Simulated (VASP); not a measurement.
Runs of VASP 6.6.1 on Hf. The structure is that of space group I4/mmm (No. 139), or close to it. The cells are those of the table. 

```csv
cell,gap on the mesh (eV),pressure (GPa)
"a = 3.150, b = 3.150, c = 2.888 Å, angles 62.7, 62.7, 54.6°, 1 atom",none,13.1
"a = 3.208, b = 3.208, c = 3.014 Å, angles 62.0, 62.0, 56.0°, 1 atom",none,2.5
"a = 3.083, b = 3.083, c = 3.265 Å, angles 58.0, 58.0, 64.0°, 1 atom",none,2.6
"a = 3.017, b = 3.017, c = 3.140 Å, angles 58.6, 58.6, 62.7°, 1 atom",none,(a)
```

Alike in all rows: task single point; level r2SCAN; potentials or basis VASP PAW PBE potentials, release 64 (Hf_pv); no spin polarisation; k mesh 18 × 18 × 18; cutoff (eV) 520; smearing gaussian 0.15 eV.

Q: Fill in the values left out.

A: (a) 12.7.

Caveats: the PAW data sets were made with another functional, which shifts forces and pressure a little; spin-orbit coupling is left out, which moves the levels of the heavy elements; the stress differs along the axes, from 7 to 16 GPa (at least some runs); the stress differs along the axes, from -2 to 5 GPa (at least some runs); the stress differs along the axes, from 1 to 6 GPa (at least some runs); the cell stands under pressure (at least some runs).

A k mesh can miss the band edges, and the runs leave out spin-orbit coupling on Hf.

A gap of «none» marks levels without a gap at the run's occupations.

Timing: 4 timed runs behind this (r2SCAN single point) took 95 s to 1.7 min of wall time each, on one MPI rank of Intel Xeon 6975P-C (Granite Rapids). Launch command: `mpirun -np 1 vasp_std > vasp.out`. The hosts were shared with other jobs.
